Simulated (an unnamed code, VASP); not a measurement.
**AlN in VASP and in the unnamed code**

```
Al N
1.0
     3.14472    0.00000    0.00000
    -1.57236    2.68970    0.00000
     0.00000    0.00000    4.97062
Al N
2 2
Direct
  0.33296 0.66592 0.99942
  0.66704 0.33408 0.49942
  0.33211 0.66422 0.38258
  0.66789 0.33578 0.88258
```

Change from the starting cell: strained cell.

Alike in both runs: functional PBEsol; k mesh 8 × 8 × 4; occupations gaussian, width 0.02 eV; no spin polarisation.

The unnamed code relaxed the structure, and its values are those at the end. VASP's run is a single point on that final structure, the one shown.

|  | VASP | unnamed code |
| --- | --- | --- |
| version | VASP 6.6.1 | unnamed code |
| potentials or method | VASP PAW PBE potentials, release 64 (Al, N) | scalar-relativistic, plane waves, PAW |
| plane-wave cutoff (eV) | 600 | 420 |
| valence electrons in the cell | 16 | 16 |

```tsv
	VASP	unnamed code	unnamed code less VASP
gap on the k mesh at the Fermi level (eV)	4.03	4.02	-0.015
least direct gap on the mesh (eV)	4.03	4.02	-0.015
pressure (GPa)	-1.2	-1.1	+0.17
```

VASP's potentials were made for PBE, not for PBEsol, and the unnamed code warns of the same on its side. With one functional, cell and mesh, what is left measures potentials, basis and numerics. The unnamed code's warnings: stress scf threshold loose.

Cost of the runs:

- unnamed code: 2.1 s of wall time on 8 threads of an AMD EPYC 7R43 (Zen 3), started by `dft run input.yaml --threads 8 --pin off --max-ram 22528MiB --backend cpu --events-out ev --progress --plain --runs-dir out`.

Each run was timed once on a host shared with other jobs, which can slow it. The unnamed code's time covers its whole relaxation, of 5 steps. The unnamed code was a development build.
